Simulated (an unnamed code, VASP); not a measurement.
Two plane-wave programs on Si

```
Si
1.0
    -3.28144    3.28144    3.70212
     3.28144   -3.28144    3.70212
     3.28144    3.28144   -3.70212
Si
8
Cartesian
  0.6657 0.6657 0.7510
  -0.6657 2.6158 0.7510
  0.6657 -0.6657 2.9511
  2.6158 0.6657 -0.7510
  2.6158 2.6158 2.9511
  0.6657 3.9471 -0.7510
  -0.6657 0.6657 4.4531
  3.9471 -0.6657 0.7510
```

Alike in both runs: task single point; functional PBE; k mesh 10 × 10 × 10; occupations gaussian, width 0.15 eV; no spin polarisation.

|  | VASP | unnamed code |
| --- | --- | --- |
| version | VASP 6.6.1 | unnamed code |
| potentials or method | VASP PAW PBE potentials, release 64 (Si) | scalar-relativistic, plane waves, PAW |
| plane-wave cutoff (eV) | 520 | 420 |
| valence electrons in the cell | 32 | 32 |

```tsv
	VASP	unnamed code	unnamed code less VASP
gap on the k mesh at the Fermi level (eV)	none	none	-
pressure (GPa)	-5.6	-5.6	+0.05
traceless stress, the component that is largest in VASP (GPa)	-10.07	-10.05	+0.017
rms of the force components (eV/Å)	0.285	0.286	+0.0008
```

Atom by atom the forces differ by 0.001 eV/Å (rms over components). A gap of «none» marks a metal or a gap that the smearing closes.

Time and hardware:

- unnamed code: 9.7 s of wall time on 4 threads of an Intel Xeon Platinum 8488C (Sapphire Rapids), started by `dft run input.yaml --threads 4 --pin off --max-ram 8192MiB --backend cpu --events-out ev --progress --plain --runs-dir out`.

Each time is that of a single run on a host shared with other jobs, which can slow it. A time includes anything else that the run computed. The unnamed code was a development build.
